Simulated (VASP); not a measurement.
Set up this calculation in VASP 6.6.1, as the native input.

* Task: single point
* Functional: PBE
* Potentials or basis: VASP PAW PBE potentials, release 64 (Bi_d, S)
* Cutoff: 500 eV
* k mesh: 3 × 3 × 3
* Occupations: gaussian, width 0.2 eV
* Spin: no spin polarisation
* Dipole correction: no
* Further INCAR settings: ALGO = Normal; EDIFF = 1e-06; NBANDS = 38

The structure of BiS7 lies in POSCAR:

```
BiS7
1.0
    6.9221270275     -0.0000000028      0.0000000000
   -3.4610635113      5.9947378554      0.0000000000
    0.0000000000      0.0000000000      3.9198023161
Bi S
1 7
Direct
    0.0000000000      0.0000000000      0.0000000000
    0.5489278029      0.0978556059      0.0000000000
    0.9021443941      0.4510721971      0.0000000000
    0.5489278029      0.4510721971      0.0000000000
    0.1704715486      0.8295284514      0.5000000000
    0.6590569028      0.8295284514      0.5000000000
    0.1704715486      0.3409430972      0.5000000000
    0.6666666667      0.3333333333      0.5000000000
```

The cell was generated, and may not be a known phase.

The input as run:

INCAR

```
PREC = Accurate ; ENCUT = 500
EDIFF = 1E-6 ; ISMEAR = 0
SIGMA = 0.2 ; LREAL = False
LASPH = True ; NELM = 120
ALGO = Normal ; ISIF = 2
LWAVE = False ; LCHARG = True
GGA = PE ; LELF = True
LVHAR = True ; NBANDS = 38
GGA_COMPAT = False
```

KPOINTS

```
regular mesh
0
Gamma
  3 3 3
```

Potentials or basis: VASP PAW PBE potentials, release 64 (Bi_d, S).

Run with:

```sh
$ cat potpaw_PBE.64/Bi_d/POTCAR potpaw_PBE.64/S/POTCAR > POTCAR
$ mpirun -np 1 vasp_std > vasp.out
```

It gave:

```yaml
Pressure: 0.1 GPa
Largest_force: 0.073 eV/Å
Band_gap_on_the_k_mesh: zero (an odd number of electrons rules out a gap without spin polarisation)
```

Caveat: the k points lie up to 0.53 Å⁻¹ apart, too coarse for converged energies and pressures of a metal; spin-orbit coupling is left out, which moves the levels of the heavy elements; an odd number of electrons without spin polarisation forces a metal; a magnetic or distorted state may lie lower.

It took 73 s on 1 thread of Intel(R) Xeon(R) Processor (Emerald Rapids), with other jobs on the host, peak memory 0.25 GiB.
